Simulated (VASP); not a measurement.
Write the native input for VASP 6.6.1 that does the following.

```yaml
Task: single point
Functional: PBE
Potentials_or_basis: VASP PAW PBE potentials, release 64 (Be)
Cutoff: 520 eV
k_mesh: 19 × 19 × 1
Occupations: fermi-dirac, width 0.05 eV
Spin: no spin polarisation
Dipole_correction: yes
Further_INCAR_settings: ALGO = Normal; EDIFF = 1e-06; NBANDS = 15
```

The structure of Be lies in POSCAR:

```
Be
1.0
    2.2325178445      0.0000000000      0.0000000000
   -1.1162589222      1.9334171677      0.0000000000
    0.0000000000      0.0000000000     25.1142000000
Be
6
Direct
    0.1666666665      0.3333333335      0.3185445696
    0.5000000005      0.9999999995      0.3911267416
    0.8333333335      0.6666666665      0.4637089137
    0.1666666665      0.3333333335      0.5362910857
    0.5000000005      0.9999999995      0.6088732584
    0.8333333335      0.6666666665      0.6814554304
```

The input as run:

INCAR

```
SYSTEM = Be
ALGO = Normal
DIPOL = 0.5 0.5 0.500
EDIFF = 1E-6
ENCUT = 520
GGA = PE
IDIPOL = 3
ISIF = 2
ISMEAR = -1
LASPH = .True.
LCHARG = .True.
LDIPOL = .True.
LELF = .True.
LREAL = .False.
LVACPOTAV = .True.
LVHAR = .True.
LWAVE = .False.
NBANDS = 15
NELM = 80
PREC = Accurate
SIGMA = 0.05
```

KPOINTS

```
k-points
0
Gamma
  19 19 1
  0 0 0
```

Potentials or basis: VASP PAW PBE potentials, release 64 (Be).

Launch:

```sh
$ cat potpaw_PBE.64/Be/POTCAR > POTCAR
$ mpirun -np 1 vasp_std > vasp.out
```

It gave:

```json
{
 "Largest force": "0.224 eV/Å",
 "Band gap on the k mesh": "zero (bands 6 and 7 overlap by 3.90 eV)"
}
```

It took 52 s on 1 thread of Intel Xeon 8481C (shared host), peak memory 0.24 GiB.
